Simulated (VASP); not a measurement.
# Zr3AlN3 (Pm-3m) in VASP: further runs

The runs below take Zr3AlN3 through single point, relaxation of cell and atoms, with PBE.

Program: VASP 6.6.1. These are calculated values, not measurements. Logs are shortened: lines on timing, memory, paths and dates and some standing lists are left out, and cuts for length are marked.

### Step 1. The cell of the first run

Symmetry: Pm-3m, No. 221, cubic system. The conventional cell has a = 4.853 Å, b = 4.853 Å, c = 4.853 Å, α = 90.00°, β = 90.00°, γ = 90.00°. Within 3.2 Å of Zr (site symmetry 4/mmm) lie 2 Al at 2.43 Å and 4 N at 2.43 Å. Al (site symmetry m-3m) has 6 Zr at 2.43 Å within 3.2 Å. Within 3.2 Å of N (site symmetry 4/mmm) lie 4 Zr at 2.43 Å.

The cell was generated, and may not be a known phase.

### Step 2. Single point, PBE

INCAR

```
  PREC = Accurate
  ENCUT = 600
  EDIFF = 1E-6
  ISMEAR = 0
  SIGMA = 0.15
  LREAL = F
  LASPH = T
  NELM = 120
  ALGO = Normal
  ISIF = 2
  LWAVE = F
  LCHARG = T
  GGA = PE
  LELF = T
  LVHAR = T
  NBANDS = 36
  GGA_COMPAT = F
```

KPOINTS

```
Automatic mesh
0
Gamma
  3 3 3
```

POSCAR

```
Zr3AlN3
1.0
    4.8532604020      0.0000000000      0.0000000000
    0.0000000000      4.8532604020      0.0000000000
    0.0000000000      0.0000000000      4.8532604020
Zr Al N
3 1 3
Direct
    0.5000000000      0.0000000000      0.0000000000
    0.0000000000      0.5000000000      0.0000000000
    0.0000000000      0.0000000000      0.5000000000
    0.0000000000      0.0000000000      0.0000000000
    0.0000000000      0.5000000000      0.5000000000
    0.5000000000      0.0000000000      0.5000000000
    0.5000000000      0.5000000000      0.0000000000
```

Potentials or basis: VASP PAW PBE potentials, release 64 (Zr_sv, Al, N).

Command:

```bash
cat potpaw_PBE.64/Zr_sv/POTCAR potpaw_PBE.64/Al/POTCAR potpaw_PBE.64/N/POTCAR > POTCAR
mpirun -np 1 vasp_std > vasp.out
```

OUTCAR:

```text
PREC = Accurate
   ENCUT = 600
   EDIFF = 1E-6
   ISMEAR = 0
   LREAL = F
   LASPH = T
   NELM = 120
   ISIF = 2
   GGA = PE

 ion  position               nearest neighbor table
   1  0.500  0.000  0.000-   4 2.43   6 2.43   7 2.43   6 2.43   7 2.43   4 2.43   3 3.43   2 3.43
                             2 3.43   2 3.43   3 3.43   3 3.43   3 3.43   2 3.43
   2  0.000  0.500  0.000-   4 2.43   5 2.43   7 2.43   5 2.43   4 2.43   7 2.43   3 3.43   1 3.43
                             3 3.43   1 3.43   3 3.43   1 3.43   3 3.43   1 3.43
   3  0.000  0.000  0.500-   4 2.43   5 2.43   6 2.43   4 2.43   5 2.43   6 2.43   2 3.43   2 3.43
                             2 3.43   1 3.43   2 3.43   1 3.43   1 3.43   1 3.43
   4  0.000  0.000  0.000-   1 2.43   2 2.43   3 2.43   3 2.43   2 2.43   1 2.43
   5  0.000  0.500  0.500-   2 2.43   3 2.43   2 2.43   3 2.43
   6  0.500  0.000  0.500-   1 2.43   3 2.43   1 2.43   3 2.43
   7  0.500  0.500  0.000-   1 2.43   2 2.43   1 2.43   2 2.43

  LATTYP: Found a simple cubic cell.
 ALAT       =     4.8532604020

  Lattice vectors:

 A1 = (   4.8532604020,   0.0000000000,   0.0000000000)
 A2 = (   0.0000000000,   4.8532604020,   0.0000000000)
 A3 = (   0.0000000000,   0.0000000000,   4.8532604020)

Analysis of symmetry for initial positions (statically):
=====================================================================
 Subroutine PRICEL returns:
 Original cell was already a primitive cell.

 Routine SETGRP: Setting up the symmetry group for a
 simple cubic supercell.

 Subroutine GETGRP returns: Found 48 space group operations
 (whereof 48 operations were pure point group operations)
 out of a pool of 48 trial point group operations.

The static configuration has the point symmetry O_h .

Analysis of symmetry for dynamics (positions and initial velocities):
=====================================================================
 Subroutine PRICEL returns:
 Original cell was already a primitive cell.

 Routine SETGRP: Setting up the symmetry group for a
 simple cubic supercell.

 Subroutine GETGRP returns: Found 48 space group operations
 (whereof 48 operations were pure point group operations)
 out of a pool of 48 trial point group operations.

The dynamic configuration has the point symmetry O_h .

 Subroutine INISYM returns: Found 48 space group operations
 (whereof 48 operations are pure point group operations),
 and found     1 'primitive' translations

----------------------------------------------------------------------------------------

                                     Primitive cell

  volume of cell :     114.3144

  direct lattice vectors                    reciprocal lattice vectors
     4.853260402  0.000000000  0.000000000     0.206047052  0.000000000  0.000000000
     0.000000000  4.853260402  0.000000000     0.000000000  0.206047052  0.000000000
     0.000000000  0.000000000  4.853260402     0.000000000  0.000000000  0.206047052

  length of vectors
     4.853260402  4.853260402  4.853260402     0.206047052  0.206047052  0.206047052

  position of ions in fractional coordinates (direct lattice)
     0.500000000  0.000000000  0.000000000
     0.000000000  0.500000000  0.000000000
     0.000000000  0.000000000  0.500000000
     0.000000000  0.000000000  0.000000000
     0.000000000  0.500000000  0.500000000
     0.500000000  0.000000000  0.500000000
     0.500000000  0.500000000  0.000000000

  ion indices of the primitive-cell ions
   primitive index   ion index
                 1           1
                 2           2
                 3           3
                 4           4
                 5           5
                 6           6
                 7           7

----------------------------------------------------------------------------------------

 KPOINTS: Automatic mesh

Automatic generation of k-mesh.
 Grid dimensions read from file:
 generate k-points for:    3    3    3

 Generating k-lattice:

  Cartesian coordinates                     Fractional coordinates (reciprocal lattice)
     0.068682351  0.000000000  0.000000000     0.333333333  0.000000000  0.000000000
     0.000000000  0.068682351  0.000000000     0.000000000  0.333333333  0.000000000
     0.000000000  0.000000000  0.068682351     0.000000000  0.000000000  0.333333333

  Length of vectors
     0.068682351  0.068682351  0.068682351

  Shift w.r.t. Gamma in fractional coordinates (k-lattice)
     0.000000000  0.000000000  0.000000000

 Subroutine IBZKPT returns following result:
 ===========================================

 Found      4 irreducible k-points:

 Following reciprocal coordinates:
            Coordinates               Weight
  0.000000  0.000000  0.000000      1.000000
  0.333333  0.000000  0.000000      6.000000
  0.333333  0.333333  0.000000     12.000000
  0.333333  0.333333  0.333333      8.000000
   k-points           NKPTS =      4   k-points in BZ     NKDIM =      4   number of bands    NBANDS=     36
   number of dos      NEDOS =    301   number of ions     NIONS =      7
   total plane-waves  NPLWV =  64000
   dimension x,y,z NGX =    40 NGY =   40 NGZ =   40
   dimension x,y,z NGXF=    80 NGYF=   80 NGZF=   80
   ions per type =               3   1   3
   NGX,Y,Z   is equivalent  to a cutoff of  13.70, 13.70, 13.70 a.u.
   NGXF,Y,Z  is equivalent  to a cutoff of  27.40, 27.40, 27.40 a.u.
 SYSTEM =  unknown system
   PREC   = accura    normal or accurate (medium, high low for compatibility)
   ISTART =      0    job   : 0-new  1-cont  2-samecut
   ICHARG =      2    charge: 1-file 2-atom 10-const
   ISPIN  =      1    spin polarized calculation?
   LNONCOLLINEAR =      F non collinear calculations
   LSORBIT =      F    spin-orbit coupling
   LASPH  =      T    aspherical Exc in radial PAW
   ENCUT  =  600.0 eV  44.10 Ry    6.64 a.u.   9.69  9.69  9.69*2*pi/ulx,y,z
   NELM   =    120;   NELMIN=  2; NELMDL= -5     # of ELM steps
   EDIFF  = 0.1E-05   stopping-criterion for ELM
   LREAL  =      F    real-space projection
   EDIFFG = 0.1E-04   stopping-criterion for IOM
   NSW    =      0    number of steps for IOM
   IBRION =     -1    ionic relax: 0-MD 1-quasi-New 2-CG
   NFREE  =      0    steps in history (QN), initial steepest desc. (CG)
   ISIF   =      2    stress and relaxation
   ISYM   =      2    0-nonsym 1-usesym 2-fastsym
   POTIM  = 0.5000    time-step for ionic-motion
   TEBEG  =    0.0;   TEEND  =   0.0 temperature during run
   PSTRESS=    0.0 pullay stress
   NELECT =      54.0000    total number of electrons
   NUPDOWN=      -1.0000    fix difference up-down
   EMIN   =  10.00;   EMAX   =-10.00  energy-range for DOS
   EFERMI =   0.00;   METHOD = LEGACY
   ISMEAR =     0;   SIGMA  =   0.15  broadening in eV -4-tet -1-fermi 0-gaus
   EFERMI_NEDOS =   21; number of points for ismear=-14 and -15
   IALGO  =     38    algorithm
   IMIX   =      4    mixing-type and parameters
     AMIX     =   0.40;   BMIX     =  1.00
     AMIX_MAG =   1.60;   BMIX_MAG =  1.00
  volume/ion in A,a.u.               =      16.33       110.20
  Fermi-wavevector in a.u.,A,eV,Ry     =   1.274987  2.409376 22.117527  1.625592
  Thomas-Fermi vector in A             =   2.407725
   LORBIT       =      0    0 simple, 1 ext, 2 COOP (PROOUT), +10 PAW based schemes
   GGA     = PE    functional components
   LHFCALC =     F    Hartree Fock is set to
   AEXX    =    0.0000 exact exchange contribution
   IVDW    =     0    specifies the selected vdW correction
   LEPSILON=     F    determine dielectric tensor
   LRPA    =     F    only Hartree local field effects (RPA)
 non-spin polarized calculation
 Gauss-broadening in eV      SIGMA  =   0.15
  energy-cutoff  :      600.00
  volume of cell :      114.31
 maximum number of plane-waves:      3824
 NGX is ok and might be reduce to    40

 number of electron      53.9999995 magnetization

 Free energy of the ion-electron system (eV)
  ---------------------------------------------------
  ext. energy  EPLUGINS =         0.00000000
  ---------------------------------------------------
  free energy    TOTEN  =       -53.48568949 eV

  energy without entropy =      -53.42351149  energy(sigma->0) =      -53.45460049

 E-fermi :   5.8203     XC(G=0): -10.5959

 val. band max:        5.7656862103   @ k =   0.3333   0.3333   0.3333
 cond. band min:       5.9756484983   @ k =   0.0000   0.0000   0.0000
 fundamental gap:      0.2099622880
 Fermi energy:         5.8202669137

 k-point     1 :       0.0000    0.0000    0.0000
  band No.  band energies     occupation
      1     -42.1188      2.00000
      2     -42.0520      2.00000
      3     -42.0520      2.00000
      4     -20.4421      2.00000
      5     -20.4421      2.00000
      6     -20.4421      2.00000
[... 28 lines left out ...]
     35       9.2823      0.00000
     36       9.2823      0.00000

 k-point     2 :       0.3333    0.0000    0.0000
  band No.  band energies     occupation
      1     -42.1045      2.00000
      2     -42.0655      2.00000
      3     -42.0518      2.00000
      4     -20.4068      2.00000
      5     -20.4068      2.00000
      6     -20.3881      2.00000
[... 28 lines left out ...]
     35       9.9521      0.00000
     36      10.5609      0.00000

 k-point     3 :       0.3333    0.3333    0.0000
  band No.  band energies     occupation
      1     -42.0925      2.00000
      2     -42.0678      2.00000
      3     -42.0605      2.00000
      4     -20.5055      2.00000
      5     -20.3686      2.00000
      6     -20.2495      2.00000
[... 28 lines left out ...]
     35      10.2580      0.00000
     36      10.2667      0.00000

 k-point     4 :       0.3333    0.3333    0.3333
  band No.  band energies     occupation
      1     -42.0844      2.00000
      2     -42.0676      2.00000
      3     -42.0676      2.00000
      4     -20.6287      2.00000
      5     -20.2507      2.00000
      6     -20.2507      2.00000
[... 28 lines left out ...]
     35      10.2597      0.00000
     36      10.5661      0.00000

------------------------ aborting loop because EDIFF is reached ----------------------------------------

  FORCE on cell =-STRESS in cart. coord.  units (eV):
  Direction    XX          YY          ZZ          XY          YZ          ZX
  --------------------------------------------------------------------------------------
  -------------------------------------------------------------------------------------
  Total        0.0218860      0.0218860      0.0218860      0.0000000      0.0000000     -0.0000000
  in kB        0.3067435      0.3067435      0.3067435      0.0000000      0.0000000     -0.0000000
  external PRESSURE =       0.3067435 kB  Pullay stress =       0.0000000 kB

 VOLUME and BASIS-vectors are now :
 -----------------------------------------------------------------------------
  energy-cutoff  :      600.00
  volume of cell :      114.31
      direct lattice vectors                 reciprocal lattice vectors
     4.853260402  0.000000000  0.000000000     0.206047052  0.000000000  0.000000000
     0.000000000  4.853260402  0.000000000     0.000000000  0.206047052  0.000000000
     0.000000000  0.000000000  4.853260402     0.000000000  0.000000000  0.206047052

 POSITION                                       TOTAL-FORCE (eV/Angst)
 -----------------------------------------------------------------------------------
      2.42663      0.00000      0.00000         0.000000      0.000000      0.000000
      0.00000      2.42663      0.00000         0.000000      0.000000      0.000000
      0.00000      0.00000      2.42663         0.000000      0.000000      0.000000
      0.00000      0.00000      0.00000         0.000000      0.000000      0.000000
      0.00000      2.42663      2.42663         0.000000      0.000000      0.000000
      2.42663      0.00000      2.42663         0.000000      0.000000      0.000000
      2.42663      2.42663      0.00000         0.000000      0.000000      0.000000
 -----------------------------------------------------------------------------------
    total drift:                                0.000000      0.000000     -0.000000

  FREE ENERGIE OF THE ION-ELECTRON SYSTEM (eV)
  ---------------------------------------------------
  free  energy   TOTEN  =       -53.4856894949 eV

  energy  without entropy=      -53.4235114932  energy(sigma->0) =      -53.45460049
```

Run time: 43 s. Hardware: 1 thread of Intel Xeon (Emerald Rapids), shared host; peak memory 0.24 GiB.

Results:

```
Free energy            : -53.4857 eV
Pressure               : 0.0 GPa
Band gap on the k mesh : zero (bands 27 and 28 overlap by 0.21 eV)
```

Caveat: the k points lie up to 0.43 Å⁻¹ apart.

### Step 3. Relaxation of cell and atoms, PBE (atoms taken out)

INCAR

```
PREC = Accurate
ENCUT = 600
EDIFF = 1E-7
ISMEAR = 0
SIGMA = 0.15
LREAL = False
LASPH = True
NELM = 120
ALGO = Normal
ISIF = 3
LWAVE = False
LCHARG = False
GGA = PE
IBRION = 2
NSW = 36
EDIFFG = -0.08
GGA_COMPAT = False
NELMIN = 4
```

KPOINTS is that of step 2.

POSCAR

```
Zr3AlN3
1.0
    4.5200000000      0.0000000000      0.0000000000
    0.0000000000      4.5200000000      0.0000000000
    0.0000000000      0.0000000000      4.5200000000
Zr Al N
3 1 3
Direct
    0.5000000000      0.0000000000      0.5000000000
    0.5000000000      0.5000000000      0.0000000000
    0.0000000000      0.5000000000      0.5000000000
    0.0000000000      0.0000000000      0.0000000000
    0.5000000000      0.0000000000      0.0000000000
    0.0000000000      0.5000000000      0.0000000000
    0.0000000000      0.0000000000      0.5000000000
```

Potentials or basis: VASP PAW PBE potentials, release 64 (Zr_sv, Al, N).

Command:

```bash
cat potpaw_PBE.64/Zr_sv/POTCAR potpaw_PBE.64/Al/POTCAR potpaw_PBE.64/N/POTCAR > POTCAR
mpirun -np 1 vasp_std > vasp.out
```

It took 16 s on 1 thread of Intel Xeon 8481C, shared host; peak memory 0.21 GiB.

It converged, with:

- Free energy: -61.6714 eV
- Pressure after relaxing: -0.6 GPa
- Band gap on the k mesh: zero (bands 27 and 28 overlap by 2.27 eV)

Final structure:
```
Zr Al N
1.0
     4.52000    0.00000    0.00000
     0.00000    4.52000    0.00000
     0.00000    0.00000    4.52000
Zr Al N
3 1 3
Direct
  0.50000 0.00000 0.50000
  0.50000 0.50000 0.00000
  0.00000 0.50000 0.50000
  0.00000 0.00000 0.00000
  0.50000 0.00000 0.00000
  0.00000 0.50000 0.00000
  0.00000 0.00000 0.50000
```

Levels at points of the mesh, in eV from the Fermi level:
```tsv
k point	band 26	band 27	band 28	band 29	band 30	band 31
(0.00, 0.00, 0.00)	-2.13	-2.13	-2.13	-0.95	1.34	1.34
```

Caveat: the k points lie up to 0.46 Å⁻¹ apart in the final cell, too coarse for converged energies and pressures of a metal; the cell differs from its parent crystal (atoms taken out); the relaxation stopped at its first step, so nothing moved.

The gap in the log of VASP goes by the Fermi energy; the results here count the filled bands.